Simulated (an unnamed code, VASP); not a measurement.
Two plane-wave programs on MgSe

```
Mg Se
1.0
    -0.02399    2.74776    2.78025
     2.71030    0.02904    2.72723
     2.75950    2.74394   -0.02016
Mg Se
1 1
Direct
  0.05798 0.98857 0.96384
  0.47496 0.54094 0.45976
```

Alike in both runs: task single point; functional PBE; k mesh 4 × 4 × 4; no spin polarisation.

|  | VASP | unnamed code |
| --- | --- | --- |
| version | VASP 6.6.1 | unnamed code |
| potentials or method | VASP PAW PBE potentials, release 64 (Mg, Se), cutoff 600 eV | plane waves, PAW |
| occupations | gaussian, width 0.01 eV | fixed |
| valence electrons in the cell | 8 | 26 |

The unnamed code gave:

* pressure (GPa): 3.0
* traceless stress, the component that is largest in VASP (GPa): 3.30
* rms of the force components (eV/Å): 0.442

Question: What did VASP give for the same quantities?

Answer: Pressure (GPa): 2.8; traceless stress, the component that is largest in VASP (GPa): 3.31; rms of the force components (eV/Å): 0.444.

Atom by atom the forces differ by 0.002 eV/Å (rms over components). VASP's potentials hold 8 valence electrons a cell and the unnamed code's 26, so a difference there can come from the potentials and not from the codes. The unnamed code's warnings: stress scf threshold loose.

The k mesh is coarse, so the values compare programs but aren't converged.
